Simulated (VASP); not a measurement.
# Pd3PtSe4 (P4_2/m) in VASP: relaxation of cell and atoms with PBE

Aim: the relaxation of cell and atoms of Pd3PtSe4 with PBE.

Everything below comes from runs of VASP 6.6.1. Logs are shortened: lines on timing, memory, paths and dates and some standing lists are left out, and cuts for length are marked.

**1. The cell of the first run**

It takes space group P4_2/m (No. 84, tetragonal). The conventional cell has a = 6.828 Å, b = 6.828 Å, c = 7.064 Å, α = 90.00°, β = 90.00°, γ = 90.00°. Pd (site symmetry m) has 4 Se at 2.50 Å and 1 Pd at 3.30 Å within 3.4 Å. Within 3.3 Å of Pd (site symmetry -4) lie 4 Se at 2.49 Å. Within 3.2 Å of Pt (site symmetry 2/m) lie 4 Se at 2.45 Å. Within 3.3 Å of Se (site symmetry 1) lie 1 Pt at 2.45 Å and 3 Pd at 2.49 to 2.50 Å and 1 Se at 3.21 Å.

**2. Relaxation of cell and atoms, PBE**

File INCAR:

```
PREC = Accurate ; ENCUT = 500
EDIFF = 1E-7 ; ISMEAR = 0
SIGMA = 0.1 ; LREAL = False
LASPH = True ; NELM = 120
ALGO = Normal ; ISIF = 3
LWAVE = False ; LCHARG = False
GGA = PE ; IBRION = 2
NSW = 100 ; EDIFFG = -0.01
GGA_COMPAT = False ; NELMIN = 4
KPAR = 4
```

File KPOINTS:

```
regular mesh
0
Gamma
  6 6 6
```

File POSCAR:

```
Pd3PtSe4
1.0
    6.8275244719      0.0000000000      0.0000000000
    0.0000000000      6.8275244719      0.0000000000
    0.0000000000      0.0000000000      7.0639791619
Pd Pt Se
6 2 8
Direct
    0.2603654743      0.5322935653      0.5000000000
    0.7396345257      0.4677064347      0.5000000000
    0.5322935653      0.7396345257      0.0000000000
    0.4677064347      0.2603654743      0.0000000000
    0.0000000000      0.0000000000      0.7500000000
    0.0000000000      0.0000000000      0.2500000000
    0.0000000000      0.5000000000      0.0000000000
    0.5000000000      0.0000000000      0.5000000000
    0.1921768183      0.3097551793      0.7727644197
    0.1921768183      0.3097551793      0.2272355803
    0.8078231817      0.6902448207      0.2272355803
    0.8078231817      0.6902448207      0.7727644197
    0.3097551793      0.8078231817      0.2727644197
    0.3097551793      0.8078231817      0.7272355803
    0.6902448207      0.1921768183      0.7272355803
    0.6902448207      0.1921768183      0.2727644197
```

Potentials or basis: VASP PAW PBE potentials, release 64 (Pd, Pt, Se).

The run is started by

```bash
cat potpaw_PBE.64/Pd/POTCAR potpaw_PBE.64/Pt/POTCAR potpaw_PBE.64/Se/POTCAR > POTCAR
mpirun -np 4 vasp_std > vasp.out
```

OUTCAR:

```text
PREC = Accurate
   ENCUT = 500
   EDIFF = 1E-7
   ISMEAR = 0
   LREAL = False
   LASPH = True
   NELM = 120
   ISIF = 3
   GGA = PE
   IBRION = 2
   NSW = 100
   EDIFFG = -0.01
   NELMIN = 4

 ion  position               nearest neighbor table
   1  0.260  0.532  0.500-  13 2.50  14 2.50   9 2.50  10 2.50   2 3.30
   2  0.740  0.468  0.500-  15 2.50  16 2.50  11 2.50  12 2.50   1 3.30
   3  0.532  0.740  0.000-  11 2.50  12 2.50  13 2.50  14 2.50   4 3.30
   4  0.468  0.260  0.000-   9 2.50  10 2.50  15 2.50  16 2.50   3 3.30
   5  0.000  0.000  0.750-   9 2.49  12 2.49  14 2.49  15 2.49
   6  0.000  0.000  0.250-  10 2.49  11 2.49  13 2.49  16 2.49
   7  0.000  0.500  0.000-   9 2.45  10 2.45  11 2.45  12 2.45
   8  0.500  0.000  0.500-  13 2.45  14 2.45  15 2.45  16 2.45
   9  0.192  0.310  0.773-   7 2.45   5 2.49   4 2.50   1 2.50
  10  0.192  0.310  0.227-   7 2.45   6 2.49   4 2.50   1 2.50
  11  0.808  0.690  0.227-   7 2.45   6 2.49   3 2.50   2 2.50
  12  0.808  0.690  0.773-   7 2.45   5 2.49   3 2.50   2 2.50
  13  0.310  0.808  0.273-   8 2.45   6 2.49   1 2.50   3 2.50
  14  0.310  0.808  0.727-   8 2.45   5 2.49   1 2.50   3 2.50
  15  0.690  0.192  0.727-   8 2.45   5 2.49   2 2.50   4 2.50
  16  0.690  0.192  0.273-   8 2.45   6 2.49   2 2.50   4 2.50

  LATTYP: Found a simple tetragonal cell.
 ALAT       =     6.8275244719
 C/A-ratio  =     1.0346325657

  Lattice vectors:

 A1 = (   6.8275244719,   0.0000000000,   0.0000000000)
 A2 = (   0.0000000000,   6.8275244719,   0.0000000000)
 A3 = (   0.0000000000,   0.0000000000,   7.0639791619)

Analysis of symmetry for initial positions (statically):
=====================================================================
 Subroutine PRICEL returns:
 Original cell was already a primitive cell.

 Routine SETGRP: Setting up the symmetry group for a
 simple tetragonal supercell.

 Subroutine GETGRP returns: Found  8 space group operations
 (whereof  4 operations were pure point group operations)
 out of a pool of 16 trial point group operations.

The static configuration has the point symmetry C_2h.
 The point group associated with its full space group is C_4h.

Analysis of symmetry for dynamics (positions and initial velocities):
=====================================================================
 Subroutine PRICEL returns:
 Original cell was already a primitive cell.

 Routine SETGRP: Setting up the symmetry group for a
 simple tetragonal supercell.

 Subroutine GETGRP returns: Found  8 space group operations
 (whereof  4 operations were pure point group operations)
 out of a pool of 16 trial point group operations.

The dynamic configuration has the point symmetry C_2h.
 The point group associated with its full space group is C_4h.

 Subroutine INISYM returns: Found  8 space group operations
 (whereof  4 operations are pure point group operations),
 and found     1 'primitive' translations

----------------------------------------------------------------------------------------

                                     Primitive cell

  volume of cell :     329.2880

  direct lattice vectors                    reciprocal lattice vectors
     6.827524472  0.000000000  0.000000000     0.146465971  0.000000000  0.000000000
     0.000000000  6.827524472  0.000000000     0.000000000  0.146465971  0.000000000
     0.000000000  0.000000000  7.063979162     0.000000000  0.000000000  0.141563272

  length of vectors
     6.827524472  6.827524472  7.063979162     0.146465971  0.146465971  0.141563272

  position of ions in fractional coordinates (direct lattice)
     0.260365474  0.532293565  0.500000000
     0.739634526  0.467706435  0.500000000
     0.532293565  0.739634526  0.000000000
     0.467706435  0.260365474  0.000000000
     0.000000000  0.000000000  0.750000000
     0.000000000  0.000000000  0.250000000
[... 8 lines left out ...]
     0.690244821  0.192176818  0.727235580
     0.690244821  0.192176818  0.272764420

  ion indices of the primitive-cell ions
   primitive index   ion index
                 1           1
                 2           2
                 3           3
                 4           4
                 5           5
[... 29 lines left out ...]

  Shift w.r.t. Gamma in fractional coordinates (k-lattice)
     0.000000000  0.000000000  0.000000000

 Subroutine IBZKPT returns following result:
 ===========================================

 Found     44 irreducible k-points:

 Following reciprocal coordinates:
            Coordinates               Weight
  0.000000  0.000000  0.000000      1.000000
  0.166667  0.000000  0.000000      4.000000
  0.333333  0.000000  0.000000      4.000000
  0.500000  0.000000  0.000000      2.000000
  0.166667  0.166667  0.000000      4.000000
  0.333333  0.166667  0.000000      4.000000
[... 16 lines left out ...]
  0.000000  0.000000  0.333333      2.000000
  0.166667  0.000000  0.333333      8.000000
 [... further k-points ...]
   k-points           NKPTS =     44   k-points in BZ     NKDIM =     44   number of bands    NBANDS=     76
   number of dos      NEDOS =    301   number of ions     NIONS =     16
   total plane-waves  NPLWV = 135000
   dimension x,y,z NGX =    50 NGY =   50 NGZ =   54
   dimension x,y,z NGXF=   100 NGYF=  100 NGZF=  108
   ions per type =               6   2   8
   NGX,Y,Z   is equivalent  to a cutoff of  12.17, 12.17, 12.71 a.u.
   NGXF,Y,Z  is equivalent  to a cutoff of  24.35, 24.35, 25.42 a.u.
 SYSTEM =  unknown system
   PREC   = accura    normal or accurate (medium, high low for compatibility)
   ISTART =      0    job   : 0-new  1-cont  2-samecut
   ICHARG =      2    charge: 1-file 2-atom 10-const
   ISPIN  =      1    spin polarized calculation?
   LNONCOLLINEAR =      F non collinear calculations
   LSORBIT =      F    spin-orbit coupling
   LASPH  =      T    aspherical Exc in radial PAW
   ENCUT  =  500.0 eV  36.75 Ry    6.06 a.u.  12.45 12.45 12.88*2*pi/ulx,y,z
   NELM   =    120;   NELMIN=  4; NELMDL= -5     # of ELM steps
   EDIFF  = 0.1E-06   stopping-criterion for ELM
   LREAL  =      F    real-space projection
   EDIFFG = -.1E-01   stopping-criterion for IOM
   NSW    =    100    number of steps for IOM
   IBRION =      2    ionic relax: 0-MD 1-quasi-New 2-CG
   NFREE  =      1    steps in history (QN), initial steepest desc. (CG)
   ISIF   =      3    stress and relaxation
   ISYM   =      2    0-nonsym 1-usesym 2-fastsym
   POTIM  = 0.5000    time-step for ionic-motion
   TEBEG  =    0.0;   TEEND  =   0.0 temperature during run
   PSTRESS=    0.0 pullay stress
   NELECT =     128.0000    total number of electrons
   NUPDOWN=      -1.0000    fix difference up-down
   EMIN   =  10.00;   EMAX   =-10.00  energy-range for DOS
   EFERMI =   0.00;   METHOD = LEGACY
   ISMEAR =     0;   SIGMA  =   0.10  broadening in eV -4-tet -1-fermi 0-gaus
   EFERMI_NEDOS =   21; number of points for ismear=-14 and -15
   IALGO  =     38    algorithm
   IMIX   =      4    mixing-type and parameters
     AMIX     =   0.40;   BMIX     =  1.00
     AMIX_MAG =   1.60;   BMIX_MAG =  1.00
  volume/ion in A,a.u.               =      20.58       138.88
  Fermi-wavevector in a.u.,A,eV,Ry     =   1.194775  2.257798 19.422148  1.427488
  Thomas-Fermi vector in A             =   2.330757
   LORBIT       =      0    0 simple, 1 ext, 2 COOP (PROOUT), +10 PAW based schemes
   GGA     = PE    functional components
   LHFCALC =     F    Hartree Fock is set to
   AEXX    =    0.0000 exact exchange contribution
   IVDW    =     0    specifies the selected vdW correction
   LEPSILON=     F    determine dielectric tensor
   LRPA    =     F    only Hartree local field effects (RPA)
 conjugate gradient relaxation of ions
 non-spin polarized calculation
 Gauss-broadening in eV      SIGMA  =   0.10
  energy-cutoff  :      500.00
  volume of cell :      329.29
 maximum number of plane-waves:      8408
 NGX is ok and might be reduce to    50

--------------------------------------- Ionic step        1  -------------------------------------------

 number of electron     128.0000018 magnetization

 Free energy of the ion-electron system (eV)
  ---------------------------------------------------
  ext. energy  EPLUGINS =         0.00000000
  ---------------------------------------------------
  free energy    TOTEN  =       -76.70786929 eV

  energy without entropy =      -76.70097236  energy(sigma->0) =      -76.70442082

------------------------ aborting loop because EDIFF is reached ----------------------------------------

  FORCE on cell =-STRESS in cart. coord.  units (eV):
  Direction    XX          YY          ZZ          XY          YZ          ZX
  --------------------------------------------------------------------------------------
  -------------------------------------------------------------------------------------
  Total        0.2549692      0.2549692     -0.8576979     -0.0000003      0.0000000      0.0000000
  in kB        1.2405731      1.2405731     -4.1731982     -0.0000016      0.0000000      0.0000000
  external PRESSURE =      -0.5640173 kB  Pullay stress =       0.0000000 kB
[... 131 lines left out ...]
  FREE ENERGIE OF THE ION-ELECTRON SYSTEM (eV)
  ---------------------------------------------------
  free  energy   TOTEN  =       -76.7111062608 eV

  energy  without entropy=      -76.7046119417  energy(sigma->0) =      -76.70785910

[... ionic steps 4 to 7 ...]

--------------------------------------- Ionic step        8  -------------------------------------------

 number of electron     128.0000025 magnetization

------------------------ aborting loop because EDIFF is reached ----------------------------------------
[... 95 lines left out ...]
--------------------------------------- Ionic step       10  -------------------------------------------

 number of electron     128.0000026 magnetization

 Free energy of the ion-electron system (eV)
  ---------------------------------------------------
  ext. energy  EPLUGINS =         0.00000000
  ---------------------------------------------------
  free energy    TOTEN  =       -76.71220226 eV

  energy without entropy =      -76.70600978  energy(sigma->0) =      -76.70910602

 E-fermi :   5.2486     XC(G=0): -10.6188

 val. band max:        5.2217530729   @ k =   0.0000   0.0000   0.5000
 cond. band min:       5.2534601151   @ k =   0.1667   0.0000   0.0000
 fundamental gap:      0.0317070422
 Fermi energy:         5.2486449997

 k-point     1 :       0.0000    0.0000    0.0000
  band No.  band energies     occupation
      1      -8.9797      2.00000
      2      -7.8973      2.00000
      3      -7.8973      2.00000
      4      -7.8840      2.00000
      5      -7.8787      2.00000
      6      -7.4663      2.00000
[... 1885 lines left out ...]
     75       9.6423      0.00000
     76       9.7690      0.00000

 [... further k-points ...]

------------------------ aborting loop because EDIFF is reached ----------------------------------------

  FORCE on cell =-STRESS in cart. coord.  units (eV):
  Direction    XX          YY          ZZ          XY          YZ          ZX
  --------------------------------------------------------------------------------------
  -------------------------------------------------------------------------------------
  Total       -0.0110938     -0.0110938      0.0338350     -0.0000004      0.0000000      0.0000000
  in kB       -0.0540360     -0.0540360      0.1648044     -0.0000018      0.0000000      0.0000000
  external PRESSURE =       0.0189108 kB  Pullay stress =       0.0000000 kB
[... 31 lines left out ...]
  FREE ENERGIE OF THE ION-ELECTRON SYSTEM (eV)
  ---------------------------------------------------
  free  energy   TOTEN  =       -76.7122022560 eV

  energy  without entropy=      -76.7060097787  energy(sigma->0) =      -76.70910602

 reached required accuracy - stopping structural energy minimisation
```

Run time: 76 min. Hardware: 4 MPI ranks of Oxide Virtual Turin-like, shared host; peak memory 0.95 GiB.

What came out:

| Item | Value |
| --- | --- |
| Free energy | -76.7122 eV |
| Relaxed volume | 20.56 Å³/atom |
| Relaxed cell | a = 6.844 Å, b = 6.844 Å, c = 7.022 Å, α = 90.00°, β = 90.00°, γ = 90.00° |
| Space group after relaxing (to 0.1 Å) | P4_2/m (No. 84) |
| Energy gained by relaxing | 0.3 meV/atom |
| Ionic steps | 10 |
| Pressure after relaxing | 0.0 GPa |
| Largest force after relaxing | 0.008 eV/Å |
| Band gap on the k mesh | zero (bands 64 and 65 overlap by 0.23 eV) |

Forces in eV/Å, atoms in the order of the input:
```
Pd  -0.008  0.003  0.000
Pd   0.008 -0.003  0.000
Pd   0.003  0.008  0.000
Pd  -0.003 -0.008  0.000
Pd   0.000  0.000  0.000
Pd   0.000  0.000  0.000
Pt   0.000  0.000  0.000
Pt   0.000  0.000  0.000
Se   0.004  0.005  0.000
Se   0.004  0.005  0.000
Se  -0.004 -0.005  0.000
Se  -0.004 -0.005  0.000
Se   0.005 -0.004  0.000
Se   0.005 -0.004  0.000
Se  -0.005  0.004  0.000
Se  -0.005  0.004  0.000
```

The path:
| step | energy change (eV) | largest force (eV/Å) | pressure (GPa) | volume (Å³) |
| --- | --- | --- | --- | --- |
| 1 | 0.0000 | 0.0424 | -0.06 | 329.29 |
| 2 | -0.0026 | 0.0350 | 0.03 | 328.94 |
| 3 | -0.0032 | 0.0453 | 0.10 | 328.68 |
| 4 | -0.0037 | 0.0253 | -0.12 | 329.28 |
| 5 | -0.0038 | 0.0264 | -0.08 | 329.18 |
| 6 | -0.0041 | 0.0176 | 0.02 | 328.85 |
| 7 | -0.0041 | 0.0187 | 0.03 | 328.81 |
| 8 | -0.0042 | 0.0153 | 0.00 | 328.92 |
| 9 | -0.0043 | 0.0122 | -0.04 | 329.04 |
| 10 | -0.0043 | 0.0083 | 0.00 | 328.93 |

Final structure:
```
Pd Pt Se
1.0
     6.84440    0.00000    0.00000
     0.00000    6.84440    0.00000
     0.00000    0.00000    7.02162
Pd Pt Se
6 2 8
Direct
  0.25906 0.53182 0.50000
  0.74094 0.46818 0.50000
  0.53182 0.74094 0.00000
  0.46818 0.25906 0.00000
  0.00000 0.00000 0.75000
  0.00000 0.00000 0.25000
  0.00000 0.50000 0.00000
  0.50000 0.00000 0.50000
  0.19225 0.30878 0.77239
  0.19225 0.30878 0.22761
  0.80775 0.69122 0.22761
  0.80775 0.69122 0.77239
  0.30878 0.80775 0.27239
  0.30878 0.80775 0.72761
  0.69122 0.19225 0.72761
  0.69122 0.19225 0.27239
```

Caveat: spin-orbit coupling is left out, which moves the levels of the heavy elements.

The gap in the log of VASP goes by the Fermi energy; the results here count the filled bands.